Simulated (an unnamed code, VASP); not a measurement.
PbSeO in VASP and in the unnamed code

The input INCAR:

```
PREC = Accurate ; ENCUT = 520
EDIFF = 1E-6 ; ISMEAR = -1
SIGMA = 0.02 ; LREAL = F
LASPH = T ; NELM = 120
ALGO = Normal ; ISIF = 2
LWAVE = F ; LCHARG = F
LDIPOL = T ; IDIPOL = 3
DIPOL = 0.5 0.5 0.305 ; GGA = CA
NBANDS = 20 ; GGA_COMPAT = F
NELMDL = -8
```

The input KPOINTS:

```
Automatic mesh
0
Gamma
  12 12 1
```

POSCAR

```
PbSeO
1.0
    3.6665733211      0.0000000000      0.0000000000
   -1.8332866606      3.1753456410      0.0000000000
    0.0000000000      0.0000000000     29.5544452360
Pb O Se
1 1 1
Direct
    0.0000000000      0.0000000000      0.3142679095
    0.3333333333      0.6666666667      0.3448289369
    0.6666666667      0.3333333333      0.2544713083
```

Input for the unnamed code:

```yaml
crystal:
  lattice:
    - [3.6665733211, 0.0, 0.0]
    - [-1.8332866606, 3.175345641, 0.0]
    - [0.0, 0.0, 29.554445236]
  atoms:
    - { symbol: Pb, position: [0.0, 0.0, 0.3142679095] }
    - { symbol: O, position: [0.3333333333, 0.6666666667, 0.3448289369] }
    - { symbol: Se, position: [0.6666666667, 0.3333333333, 0.2544713083] }
  periodic: [true, true, false]
kpoints:
  mp_grid: { grid: [12, 12, 1] }
  band_path:
    path:
      - [0.0, 0.0, 0.0]
      - [0.5, 0.0, 0.0]
      - [0.3333333333, 0.3333333333, 0.0]
      - [0.1, 0.0, 0.0]
    npoints: 1
hamiltonian:
  xc: lda
scf:
  occupations: { method: fermi_dirac, width: 0.02 }
  n_extra_bands: 4
output:
  forces: true
  stress: true
  eigenvalues: true
  write_density: true
  write_potential: true
  elf: true
  volumetric_format: npy
```

Alike in both runs: task single point; functional LDA; k mesh 12 × 12 × 1; occupations fermi-dirac, width 0.02 eV; no spin polarisation.

|  | VASP | unnamed code |
| --- | --- | --- |
| version | VASP 6.6.1 | unnamed code |
| potentials or method | VASP PAW LDA potentials, release 64 (Pb_d, O, Se) | plane waves, PAW |
| plane-wave cutoff (eV) | 520 | 420 |
| valence electrons in the cell | 26 | 36 |

The unnamed code gave:

- rms of the force components (eV/Å): 0.087

Problem. What did VASP give for the same quantities?

Solution. rms of the force components (eV/Å): 0.076.

LDA's correlation is that of Perdew and Zunger in VASP and of Perdew and Wang (1992) in the unnamed code. Atom by atom the forces differ by 0.011 eV/Å (rms over components). VASP's potentials hold 26 valence electrons a cell and the unnamed code's 36, so a difference there can come from the potentials and not from the codes. The unnamed code's warnings: xc potential rough in thin density.

Spin-orbit coupling is off throughout.

Time and hardware:

- unnamed code: 5.4 s of wall time on 4 threads of an Arm Neoverse V2, started by `dft run input.yaml --threads 4 --pin off --max-ram 5529MiB --backend cpu --events-out ev --progress --plain --runs-dir out`.

Each run was timed once on a shared host, so it is rough. A run may also have computed things that aren't shown. The unnamed code was a development build. These times show the scale of the cost.
